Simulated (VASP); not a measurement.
Crystal: GaAs3.

```
Ga As
1.0
     4.48222    0.00000    0.00000
     0.00000    4.48222    0.00000
     0.00000    0.00000    4.48222
Ga As
1 3
Direct
  0.00000 0.00000 0.00000
  0.00000 0.50000 0.50000
  0.50000 0.00000 0.50000
  0.50000 0.50000 0.00000
```

The cell was generated, and may not be a known phase.

- Program: VASP 6.6.1
- Task: relaxation of cell and atoms
- Functional: PBE
- Potentials or basis: VASP PAW PBE potentials, release 64 (Ga_d, As)
- Cutoff: 500 eV
- k mesh: 4 × 4 × 4
- Occupations: gaussian, width 0.1 eV
- Spin: no spin polarisation

At the start: pressure -7.3 GPa; volume 22.51 Å³/atom.

**Question.** Where does the relaxation end?

**Answer.** Over 3 steps the energy falls by 73.5 meV/atom and the volume is 19.66 Å³/atom (-12.7 %); space group Pm-3m (No. 221, to 0.1 Å) before and after.

The path:
| step | energy change (eV) | largest force (eV/Å) | pressure (GPa) | volume (Å³) |
| --- | --- | --- | --- | --- |
| 1 | 0.0000 | 0.0000 | -7.30 | 90.05 |
| 2 | -0.2885 | 0.0000 | 1.33 | 77.32 |
| 3 | -0.2940 | 0.0000 | 0.03 | 78.65 |

Final structure:
```
Ga As
1.0
     4.28453    0.00000    0.00000
     0.00000    4.28453    0.00000
     0.00000    0.00000    4.28453
Ga As
1 3
Cartesian
  0.0000 0.0000 0.0000
  0.0000 2.1423 2.1423
  2.1423 0.0000 2.1423
  2.1423 2.1423 0.0000
```

Run time: the PBE cell relaxation behind this (4 atoms in its input) took 32 s of wall time on one MPI rank of Intel Xeon 8481C. Launch command: `mpirun -np 1 vasp_std > vasp.out`. The host was shared, so the time is rough.
